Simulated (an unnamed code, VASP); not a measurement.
**Ti2S in VASP and in the unnamed code**

Contents of INCAR:

```
  PREC = Accurate
  ENCUT = 600
  EDIFF = 1E-6
  ISMEAR = 0
  SIGMA = 0.1
  LREAL = False
  LASPH = True
  NELM = 60
  ALGO = Normal
  ISIF = 3
  LWAVE = False
  LCHARG = False
  GGA = PE
  IBRION = 2
  NSW = 90
  EDIFFG = -0.04
```

The input KPOINTS:

```
Automatic mesh
0
Gamma
  6 6 6
```

POSCAR

```
Ti2S
1.0
    1.5166059322      0.8756128432      5.8720686108
   -1.5166059322      0.8756128432      5.8720686108
    0.0000000000     -1.7512256864      5.8720686108
Ti S
2 1
Direct
    0.7484000000      0.7484000000      0.7484000000
    0.5849000000      0.5849000000      0.5849000000
    0.0000000000      0.0000000000      0.0000000000
```

Input for the unnamed code:

```yaml
crystal:
  lattice:
    - [1.5166059322, 0.8756128432, 5.8720686108]
    - [-1.5166059322, 0.8756128432, 5.8720686108]
    - [0.0, -1.7512256864, 5.8720686108]
  atoms:
    - { symbol: Ti, position: [0.7484, 0.7484, 0.7484] }
    - { symbol: Ti, position: [0.5849, 0.5849, 0.5849] }
    - { symbol: S, position: [0.0, 0.0, 0.0] }
basis:
  ecutwfc: 420
kpoints:
  mp_grid: { grid: [6, 6, 6] }
hamiltonian:
  xc: pbe
scf:
  occupations: { method: gaussian, width: 0.1 }
  lower_state_search: "off"
output:
  forces: true
  stress: true
  eigenvalues: true
relax:
  adjacent_minimum: "off"
  f_tol: 0.04
  max_steps: 70
  cell: { stress_tol: 0.4 }
```

Alike in both runs: task relaxation of cell and atoms; functional PBE; k mesh 6 × 6 × 6; occupations gaussian, width 0.1 eV; no spin polarisation.

```csv
,VASP,unnamed code
version,VASP 6.6.1,unnamed code
potentials or method,"VASP PAW PBE potentials, release 64 (Ti_sv, S), cutoff 600 eV","scalar-relativistic, plane waves, PAW"
valence electrons in the cell,30,30
```

```tsv
	VASP	unnamed code	unnamed code less VASP
gap on the k mesh at the Fermi level, each at its own relaxed structure (eV)	none	none	-
relaxed volume (Å³/atom)	16.08	16.07	-0.008
relaxed cell length with the largest relative difference (Å)	5.834	5.830	-0.0039
```

A gap of «none» marks a metal or a gap that the smearing closes.

The k mesh is coarse, so the values compare programs but aren't converged.

Cost of the runs:

- unnamed code: 33 s of wall time on 1 thread of an AMD EPYC 7R43 (Zen 3), started by `dft run input.yaml --threads 1 --pin off --max-ram 2560MiB --backend cpu --events-out ev --progress --plain --runs-dir out`.

Each run was timed once on a shared host, so it is rough. The unnamed code's time covers its whole relaxation, of 7 steps. The unnamed code was a development build.
